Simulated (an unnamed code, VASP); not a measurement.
# Two plane-wave programs on BaTiO3

```
Ba Ti O
1.0
     3.96469    0.00000    0.00000
     0.00000    2.85277    2.86784
     0.00000   -2.85277    2.86784
Ba Ti O
1 1 3
Direct
  0.00000 0.00500 0.00500
  0.50000 0.51955 0.51955
  0.50000 0.97871 0.49002
  0.50000 0.49002 0.97871
  0.00000 0.48662 0.48662
```

Alike in both runs: functional PBE; dispersion D3(BJ); k mesh 8 × 8 × 8; occupations gaussian, width 0.02 eV; no spin polarisation.

The unnamed code relaxed the structure, and its values are those at the end. VASP's run is a single point on that final structure, the one shown.

|  | VASP | unnamed code |
| --- | --- | --- |
| version | VASP 6.6.1 | unnamed code |
| potentials or method | VASP PAW PBE potentials, release 64 (Ba_sv, Ti_sv, O) | scalar-relativistic, plane waves, PAW |
| plane-wave cutoff (eV) | 600 | 420 |
| valence electrons in the cell | 40 | 40 |

```csv
,VASP,unnamed code,unnamed code less VASP
gap on the k mesh at the Fermi level (eV),2.20,2.25,+0.054
least direct gap on the mesh (eV),2.63,2.64,+0.014
pressure (GPa),1.5,0.0,-1.53
rms of the force components (eV/Å),0.030,0.000,-0.0294
```

Neither program's run includes spin-orbit coupling.

Run times:

|  | unnamed code | VASP |
| --- | --- | --- |
| wall time | 56 s | not given |
| run on | 4 threads | 1 core |
| processor | Intel Xeon Platinum 8259CL (Skylake/Cascade Lake) | virtual AMD Turin |
| launch command | `dft run input.yaml --threads 4 --pin off --max-ram 10240MiB --backend cpu --events-out ev --progress --plain --runs-dir out` | `mpirun -np 1 vasp_std > vasp.out` |

Each run was timed once on a shared host, so it is rough. The unnamed code's time covers its whole relaxation, of 12 steps. The unnamed code was a development build. These times show the scale of the cost.
